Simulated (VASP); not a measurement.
Here is a VASP 6.6.1 calculation.

File INCAR:

```
PREC = Accurate ; ENCUT = 600
EDIFF = 1E-6 ; ISMEAR = 0
SIGMA = 0.05 ; LREAL = False
LASPH = True ; NELM = 200
ALGO = Normal ; ISIF = 2
LWAVE = False ; LCHARG = True
ISPIN = 2 ; MAGMOM = 0.5 0
LORBIT = 11 ; NUPDOWN = 0.5
LMAXMIX = 6 ; GGA = CA
LELF = True ; LVHAR = True
NBANDS = 20 ; GGA_COMPAT = False
```

The input KPOINTS:

```
Automatic mesh
0
Gamma
  7 7 7
```

The input POSCAR:

```
CeO
1.0
    2.8880971600      0.0000000000      0.0000000000
    0.0000000000      2.8880971600      0.0000000000
    0.0000000000      0.0000000000      2.8880971600
Ce O
1 1
Direct
    0.0000000000      0.0000000000      0.0000000000
    0.5000000000      0.5000000000      0.5000000000
```

Potentials or basis: VASP PAW LDA potentials, release 64 (Ce, O).

Run with:

```sh
$ cat potpaw_LDA.64/Ce/POTCAR potpaw_LDA.64/O/POTCAR > POTCAR
$ mpirun -np 1 vasp_std > vasp.out
```

(1) Predict the pressure.

Results:

(1) 25.5 GPa.

Caveat: the magnetic or orbital state may not be the lowest; the cell stands under pressure; the total moment is fixed, so each spin has its own Fermi level and the state may be an excited one.

Cost: the LDA single point behind this (2 atoms in its input) took 19 s (wall time) on one MPI rank of Intel Xeon 8481C. The host was shared with other jobs.
